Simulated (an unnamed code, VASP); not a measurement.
# Two plane-wave programs on In2B

```xyz
3
Lattice="1.7311 0.9994 5.7492 -1.7311 0.9994 5.7492 0.0000 -1.9989 5.7492" Properties=species:S:1:pos:R:3 pbc="T T T"
In    0.0000    0.0000    4.1857
In    0.0000    0.0000    7.3151
B     0.0000    0.0000   17.2459
```

Alike in both runs: task relaxation of cell and atoms; functional PBE; k mesh 15 × 15 × 15; occupations gaussian, width 0.1 eV; no spin polarisation.

|  | VASP | unnamed code |
| --- | --- | --- |
| version | VASP 6.6.1 | unnamed code |
| potentials or method | VASP PAW PBE potentials, release 64 (In_d, B) | scalar-relativistic, plane waves, PAW |
| plane-wave cutoff (eV) | 600 | 420 |
| valence electrons in the cell | 29 | 29 |

```csv
,VASP,unnamed code,unnamed code less VASP
"gap on the k mesh at the Fermi level, each at its own relaxed structure (eV)",none,none,-
relaxed volume (Å³/atom),20.17,20.15,-0.024
relaxed length of the cell vector where the two differ most in proportion (Å),6.048,6.044,-0.0045
```

A gap of «none» marks a metal or a gap that the smearing closes.

Run times:

|  | VASP | unnamed code |
| --- | --- | --- |
| wall time | not given | 228 s |
| run on | 1 core | 1 thread |
| processor | Intel Xeon 6975P-C (Granite Rapids) | not recorded |
| launch command | `mpirun -np 1 vasp_std > vasp.out` | `dft run input.yaml --threads 1 --pin off --max-ram 2560MiB --backend cpu --events-out ev --progress --plain --runs-dir out` |

Each run was timed once on a host shared with other jobs, which can slow it. The unnamed code's time covers its whole relaxation, of 6 steps. The unnamed code was a development build.
